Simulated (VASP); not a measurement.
# Rh in VASP: notebook

Rh is run at these levels: PBE; tasks: electric field gradients.

All numbers are computed with VASP 6.6.1; they aren't measurements. Logs are shortened: lines on timing, memory, paths and dates and some standing lists are left out, and cuts for length are marked.

**1. The cell of the first run**

It takes space group I4/mmm (No. 139, tetragonal). Conventional cell: a = 2.689 Å, b = 2.689 Å, c = 3.888 Å, α = 90.00°, β = 90.00°, γ = 90.00°. Within 3.5 Å of Rh (site symmetry 4/mmm) lie 12 Rh at 2.69 to 2.72 Å.

**2. Electric field gradients, PBE (z stretched by +1.5 % at fixed volume)**

INCAR

```
PREC     = Accurate       # precision mode
ENCUT    = 520            # plane-wave cutoff, eV
EDIFF    = 1E-8           # SCF threshold, eV
ISMEAR   = -1             # smearing method
SIGMA    = 0.05           # smearing width, eV
LREAL    = F              # projectors in reciprocal space
LASPH    = T              # aspherical terms in the spheres
NELM     = 100            # most SCF steps
ALGO     = Normal         # electronic algorithm
ISIF     = 2              # what is computed and relaxed
LWAVE    = F              # write WAVECAR
LCHARG   = F              # write CHGCAR
GGA      = PE             # functional
LEFG     = T            
NBANDS   = 14             # bands
```

KPOINTS

```
regular mesh
0
Gamma
  16 16 16
```

POSCAR

```
Rh
1.0
    0.0000000000      1.9010831212      1.9440174965
    1.9010831212      0.0000000000      1.9440174965
    1.9010831212      1.9010831212      0.0000000000
Rh
1
Direct
    0.0000000000      0.0000000000      0.0000000000
```

Potentials or basis: VASP PAW PBE potentials, release 64 (Rh_pv).

Started as:

```
$ cat potpaw_PBE.64/Rh_pv/POTCAR > POTCAR
$ mpirun -np 1 vasp_std > vasp.out
```

OUTCAR:

```text
PREC = Accurate
   ENCUT = 520
   EDIFF = 1E-8
   ISMEAR = -1
   LREAL = F
   LASPH = T
   NELM = 100
   ISIF = 2
   GGA = PE

 ion  position               nearest neighbor table
   1  0.000  0.000  0.000-

  LATTYP: Found a body centered tetragonal cell.
 ALAT       =     2.6885375332
 C/A-ratio  =     1.4461523951

  Lattice vectors:

 A1 = (  -1.9010831212,   0.0000000000,   1.9440174965)
 A2 = (   1.9010831212,   0.0000000000,   1.9440174965)
 A3 = (   0.0000000000,   1.9010831212,  -1.9440174965)

Analysis of symmetry for initial positions (statically):
=====================================================================
 Subroutine PRICEL returns:
 Original cell was already a primitive cell.

 Routine SETGRP: Setting up the symmetry group for a
 body centered tetragonal supercell.

 Subroutine GETGRP returns: Found 16 space group operations
 (whereof 16 operations were pure point group operations)
 out of a pool of 16 trial point group operations.

The static configuration has the point symmetry D_4h.

Analysis of symmetry for dynamics (positions and initial velocities):
=====================================================================
 Subroutine PRICEL returns:
 Original cell was already a primitive cell.

 Routine SETGRP: Setting up the symmetry group for a
 body centered tetragonal supercell.

 Subroutine GETGRP returns: Found 16 space group operations
 (whereof 16 operations were pure point group operations)
 out of a pool of 16 trial point group operations.

The dynamic configuration has the point symmetry D_4h.

 Subroutine INISYM returns: Found 16 space group operations
 (whereof 16 operations are pure point group operations),
 and found     1 'primitive' translations

----------------------------------------------------------------------------------------

                                     Primitive cell

  volume of cell :      14.0518

  direct lattice vectors                    reciprocal lattice vectors
     0.000000000  1.901083121  1.944017497    -0.263007963  0.263007963  0.257199331
     1.901083121  0.000000000  1.944017497     0.263007963 -0.263007963  0.257199331
[... 121 lines left out ...]

 Free energy of the ion-electron system (eV)
  ---------------------------------------------------
  ext. energy  EPLUGINS =         0.00000000
  ---------------------------------------------------
  free energy    TOTEN  =        -7.26070152 eV

  energy without entropy =       -7.24830294  energy(sigma->0) =       -7.25450223

 E-fermi :  11.4976     XC(G=0): -13.8907

 val. band max:       11.4933286847   @ k =  -0.1250   0.1875   0.0625
 cond. band min:      11.5014566841   @ k =   0.3125   0.1875   0.0625
 fundamental gap:      0.0081279994
 Fermi energy:        11.4975999119

 k-point     1 :       0.0000    0.0000    0.0000
  band No.  band energies     occupation
      1     -34.8374      2.00000
      2     -34.8269      2.00000
      3     -34.8269      2.00000
      4       3.7095      2.00000
      5       8.3788      2.00000
      6       8.6166      2.00000
      7       8.6166      2.00000
      8      10.4048      2.00000
      9      10.6891      2.00000
     10      27.5256      0.00000
     11      32.1094      0.00000
     12      32.4176      0.00000
     13      33.0782      0.00000
     14      33.0782      0.00000
[... 377 lines left out ...]
      1     -34.8945      2.00000
      2     -34.8561      2.00000
      3     -34.8309      2.00000
      4       4.1189      2.00000
      5       8.4038      2.00000
      6       8.5787      2.00000
      7       8.7573      2.00000
      8      10.4492      2.00000
      9      10.4965      2.00000
     10      28.0798      0.00000
     11      31.2606      0.00000
     12      32.1111      0.00000
     13      32.4880      0.00000
     14      33.9399      0.00000

 [... further k-points ...]
[... 5 lines left out ...]
  --------------------------------------------------------------------------------------
  -------------------------------------------------------------------------------------
  Total        0.1586834      0.1586834     -0.2883435      0.0000000      0.0000000      0.0000000
  in kB       18.0929581     18.0929581    -32.8767119      0.0000000      0.0000000      0.0000000
  external PRESSURE =       1.1030681 kB  Pullay stress =       0.0000000 kB

 VOLUME and BASIS-vectors are now :
 -----------------------------------------------------------------------------
  energy-cutoff  :      520.00
  volume of cell :       14.05
      direct lattice vectors                 reciprocal lattice vectors
     0.000000000  1.901083121  1.944017497    -0.263007963  0.263007963  0.257199331
     1.901083121  0.000000000  1.944017497     0.263007963 -0.263007963  0.257199331
     1.901083121  1.901083121  0.000000000     0.263007963  0.263007963 -0.257199331

 POSITION                                       TOTAL-FORCE (eV/Angst)
 -----------------------------------------------------------------------------------
      0.00000      0.00000      0.00000         0.000000      0.000000      0.000000
 -----------------------------------------------------------------------------------
    total drift:                                0.000000     -0.000000     -0.000000

  FREE ENERGIE OF THE ION-ELECTRON SYSTEM (eV)
  ---------------------------------------------------
  free  energy   TOTEN  =        -7.2607015220 eV

  energy  without entropy=       -7.2483029397  energy(sigma->0) =       -7.25450223

 Electric field gradients (V/A^2)
---------------------------------------------------------------------
 ion       V_xx      V_yy      V_zz      V_xy      V_xz      V_yz
---------------------------------------------------------------------
   1      -0.761    -0.761     1.522     0.001    -0.000    -0.000
---------------------------------------------------------------------

 Electric field gradients after diagonalization (V/A^2)
 (convention: |V_zz| > |V_xx| > |V_yy|)
----------------------------------------------------------------------
 ion       V_xx      V_yy      V_zz     asymmetry (V_yy - V_xx)/ V_zz
----------------------------------------------------------------------
   1      -0.762    -0.760     1.522       0.002
----------------------------------------------------------------------

           NMR quadrupolar parameters

 Cq : quadrupolar parameter    Cq=e*Q*V_zz/h
 eta: asymmetry parameters     (V_yy - V_xx)/ V_zz
 Q  : nuclear electric quadrupole moment in mb (millibarn)
----------------------------------------------------------------------
 ion       Cq(MHz)       eta       Q (mb)
----------------------------------------------------------------------
   1       0.004       0.002       1.000
----------------------------------------------------------------------
```

Wall time 83 s (1 thread of Intel Xeon 8259CL, shared host); peak memory 0.18 GiB.

What came out:

```yaml
Free_energy: -7.2607 eV
Pressure: 0.1 GPa
Band_gap_on_the_k_mesh: zero (an odd number of electrons rules out a gap without spin polarisation)
Largest_electric_field_gradient_by_atom: Rh +1.5 V/Å²
```

Stress tensor (GPa, compression positive):
```
 1.81  0.00  0.00
 0.00  1.81  0.00
 0.00  0.00 -3.29
```

Electric field gradients, principal values (V/Å²):
| atom | least | middle | greatest (by size) |
| --- | --- | --- | --- |
| 1 Rh | -0.760 | -0.762 | 1.522 |

Caveat: the stress differs along the axes, from -3 to 2 GPa; without QUAD_EFG the Cq values of the log hold for a quadrupole moment of 1 mb, not for the nuclei.

**3. Electric field gradients, PBE (xy shear strain of -3 %)**

INCAR

```
SYSTEM = Rh
PREC = Accurate
ENCUT = 520
EDIFF = 1E-8
ISMEAR = -1
SIGMA = 0.05
LREAL = .FALSE.
LASPH = .TRUE.
NELM = 100
ALGO = Normal
ISIF = 2
LWAVE = .FALSE.
LCHARG = .FALSE.
GGA = PE
LEFG = .TRUE.
NBANDS = 14
```

KPOINTS

```
Automatic mesh
0
G
  16 16 16
  0 0 0
```

POSCAR

```
Rh
1.0
   -0.0287293226      1.9152881739      1.9152881739
    1.9152881739     -0.0287293226      1.9152881739
    1.8865588513      1.8865588513      0.0000000000
Rh
1
Direct
    0.0000000000      0.0000000000      0.0000000000
```

Potentials or basis: VASP PAW PBE potentials, release 64 (Rh_pv).

Started as:

```
$ cat potpaw_PBE.64/Rh_pv/POTCAR > POTCAR
$ mpirun -np 1 vasp_std > vasp.out
```

OUTCAR:

```text
SYSTEM = Rh
   PREC = Accurate
   ENCUT = 520
   EDIFF = 1E-8
   ISMEAR = -1
   LREAL = .FALSE.
   LASPH = .TRUE.
   NELM = 100
   ISIF = 2
   GGA = PE

 ion  position               nearest neighbor table
   1  0.000  0.000  0.000-

  LATTYP: Found a body centered orthorhombic cell.
 ALAT       =     2.6679971137
 B/A-ratio  =     1.0304568528
 C/A-ratio  =     1.4357498095

  Lattice vectors:

 A1 = (   0.0287293226,  -1.9152881739,  -1.9152881739)
 A2 = (  -0.0287293226,   1.9152881739,  -1.9152881739)
 A3 = (   1.9152881739,  -0.0287293226,   1.9152881739)

Analysis of symmetry for initial positions (statically):
=====================================================================
 Subroutine PRICEL returns:
 Original cell was already a primitive cell.

 Routine SETGRP: Setting up the symmetry group for a
 body centered orthorhombic supercell.

 Subroutine GETGRP returns: Found  8 space group operations
 (whereof  8 operations were pure point group operations)
 out of a pool of  8 trial point group operations.

The static configuration has the point symmetry D_2h.

Analysis of symmetry for dynamics (positions and initial velocities):
=====================================================================
 Subroutine PRICEL returns:
 Original cell was already a primitive cell.

 Routine SETGRP: Setting up the symmetry group for a
 body centered orthorhombic supercell.

 Subroutine GETGRP returns: Found  8 space group operations
 (whereof  8 operations were pure point group operations)
 out of a pool of  8 trial point group operations.

The dynamic configuration has the point symmetry D_2h.

[... 162 lines left out ...]
     11      32.1122      0.00000
     12      32.3931      0.00000
     13      32.8750      0.00000
     14      33.3486      0.00000
[... 377 lines left out ...]
      1     -34.8877      2.00000
      2     -34.8474      2.00000
      3     -34.8283      2.00000
      4       4.1026      2.00000
      5       8.2033      2.00000
      6       8.6421      2.00000
      7       8.8514      2.00000
      8      10.4103      2.00000
      9      10.6185      2.00000
     10      28.0062      0.00000
     11      30.8698      0.00000
     12      32.1134      0.00000
     13      32.9131      0.00000
     14      34.1334      0.00000

 [... further k-points ...]

------------------------ aborting loop because EDIFF is reached ----------------------------------------

  FORCE on cell =-STRESS in cart. coord.  units (eV):
  Direction    XX          YY          ZZ          XY          YZ          ZX
  --------------------------------------------------------------------------------------
  -------------------------------------------------------------------------------------
  Total        0.0415167      0.0415167      0.0039905      0.4884130      0.0000000      0.0000000
  in kB        4.7347633      4.7347633      0.4550957     55.7010147      0.0000000      0.0000000
  external PRESSURE =       3.3082074 kB  Pullay stress =       0.0000000 kB

 VOLUME and BASIS-vectors are now :
 -----------------------------------------------------------------------------
  energy-cutoff  :      520.00
  volume of cell :       14.05
      direct lattice vectors                 reciprocal lattice vectors
    -0.028729323  1.915288174  1.915288174    -0.257199331  0.257199331  0.261057321
     1.915288174 -0.028729323  1.915288174     0.257199331 -0.257199331  0.261057321
     1.886558851  1.886558851  0.000000000     0.265032813  0.265032813 -0.261057321

 POSITION                                       TOTAL-FORCE (eV/Angst)
 -----------------------------------------------------------------------------------
      0.00000      0.00000      0.00000         0.000000     -0.000000      0.000000
 -----------------------------------------------------------------------------------
    total drift:                                0.000000     -0.000000      0.000000

  FREE ENERGIE OF THE ION-ELECTRON SYSTEM (eV)
  ---------------------------------------------------
  free  energy   TOTEN  =        -7.2566936182 eV

  energy  without entropy=       -7.2441941061  energy(sigma->0) =       -7.25044386

 Electric field gradients (V/A^2)
---------------------------------------------------------------------
 ion       V_xx      V_yy      V_zz      V_xy      V_xz      V_yz
---------------------------------------------------------------------
   1       0.176     0.176    -0.353    -2.199    -0.000    -0.000
---------------------------------------------------------------------

 Electric field gradients after diagonalization (V/A^2)
 (convention: |V_zz| > |V_xx| > |V_yy|)
----------------------------------------------------------------------
 ion       V_xx      V_yy      V_zz     asymmetry (V_yy - V_xx)/ V_zz
----------------------------------------------------------------------
   1      -2.022    -0.353     2.375       0.703
----------------------------------------------------------------------

           NMR quadrupolar parameters

 Cq : quadrupolar parameter    Cq=e*Q*V_zz/h
 eta: asymmetry parameters     (V_yy - V_xx)/ V_zz
 Q  : nuclear electric quadrupole moment in mb (millibarn)
----------------------------------------------------------------------
 ion       Cq(MHz)       eta       Q (mb)
----------------------------------------------------------------------
   1       0.006       0.703       1.000
----------------------------------------------------------------------
```

OSZICAR:

```text
N       E                     dE             d eps       ncg     rms          rms(c)
DAV:   1     0.120205354834E+03    0.12021E+03   -0.88312E+03 17410   0.114E+03
DAV:   2    -0.617863813417E+01   -0.12638E+03   -0.12085E+03 19188   0.340E+02
DAV:   3    -0.774953534199E+01   -0.15709E+01   -0.15683E+01 20934   0.417E+01
DAV:   4    -0.775548026426E+01   -0.59449E-02   -0.59446E-02 19998   0.263E+00
DAV:   5    -0.775553395112E+01   -0.53687E-04   -0.53686E-04 20580   0.221E-01    0.962E+00
DAV:   6    -0.727455419823E+01    0.48098E+00   -0.84098E-01 18462   0.125E+01    0.330E+00
DAV:   7    -0.726002087272E+01    0.14533E-01   -0.16555E-02 20082   0.150E+00    0.160E+00
DAV:   8    -0.725681609601E+01    0.32048E-02   -0.32474E-03 18576   0.762E-01    0.176E-01
DAV:   9    -0.725669148972E+01    0.12461E-03   -0.10266E-04 18630   0.140E-01    0.117E-02
DAV:  10    -0.725669370609E+01   -0.22164E-05   -0.30209E-06 20094   0.209E-02    0.261E-03
DAV:  11    -0.725669372234E+01   -0.16249E-07   -0.25406E-07 19794   0.674E-03    0.104E-03
DAV:  12    -0.725669361029E+01    0.11205E-06   -0.12089E-08 12834   0.157E-03    0.267E-04
DAV:  13    -0.725669361825E+01   -0.79576E-08   -0.61356E-10  9054   0.350E-04
   1 F= -.72566936E+01 E0= -.72504439E+01  d E =-.124995E-01
```

stdout:

```text
POSCAR found type information on POSCAR Rh
 POSCAR found :  1 types and       1 ions
 scaLAPACK will be used
 LDA part: xc-table for (Slater+PW92), standard interpolation
 POSCAR, INCAR and KPOINTS ok, starting setup
 FFT: planning ... GRIDC
 FFT: planning ... GRID_SOFT
 FFT: planning ... GRID
 WAVECAR not read
 entering main loop
ion   1
```

It took 2.5 min on 1 thread of Intel Xeon 8259CL, shared host; peak memory 0.22 GiB.

What came out:

- Free energy: -7.2567 eV
- Pressure: 0.3 GPa
- Band gap on the k mesh: zero (an odd number of electrons rules out a gap without spin polarisation)
- Largest electric field gradient by atom: Rh +2.4 V/Å²

Electric field gradients, principal values (V/Å²):
```csv
atom,least,middle,greatest (by size)
1 Rh,-0.353,-2.022,2.375
```

Caveat: the cell differs from its parent crystal (xy shear strain of -3 %); without QUAD_EFG the Cq values of the log hold for a quadrupole moment of 1 mb, not for the nuclei.

(Part 1 of 2 ends here.)
